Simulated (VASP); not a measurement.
The system is LiLaO2.

```
CELL_PARAMETERS angstrom
3.55728 0.00000 0.00000
0.00000 3.55728 0.00000
0.00000 0.00000 4.59249
ATOMIC_POSITIONS crystal
Li 0.00000 0.00000 0.00000
O 0.00000 0.00000 0.50000
O 0.50000 0.50000 0.00000
La 0.50000 0.50000 0.50000
```

Program: VASP 6.6.1. Alike in all runs: task single point; potentials or basis VASP PAW PBE potentials, release 64 (Li_sv, O, La); no spin polarisation; cell as given; smearing gaussian 0.01 eV.

**Question.** Order these runs on this cell by their band gap on the k mesh, lowest first.
A. level PBEsol; k mesh 2 × 2 × 2; cutoff (eV) 750
B. level PBE; k mesh 4 × 4 × 4; cutoff (eV) 750
C. level r2SCAN; k mesh 2 × 2 × 2; cutoff (eV) 830

**Answer.** A (1.11 eV), B (1.41 eV), C (1.65 eV).

Caveats: all runs use coarse meshes; spin-orbit coupling is left out, which moves the levels of the heavy elements.

A k mesh can miss the band edges.

Wall-clock times with 4 atoms in the input: PBEsol single point, 20 s; r2SCAN single point, 48 s; PBE single point, 54 s. They ran on one MPI rank of Intel Xeon 8481C. Each time covers all that its run computed. The hosts were shared, so the times are rough.
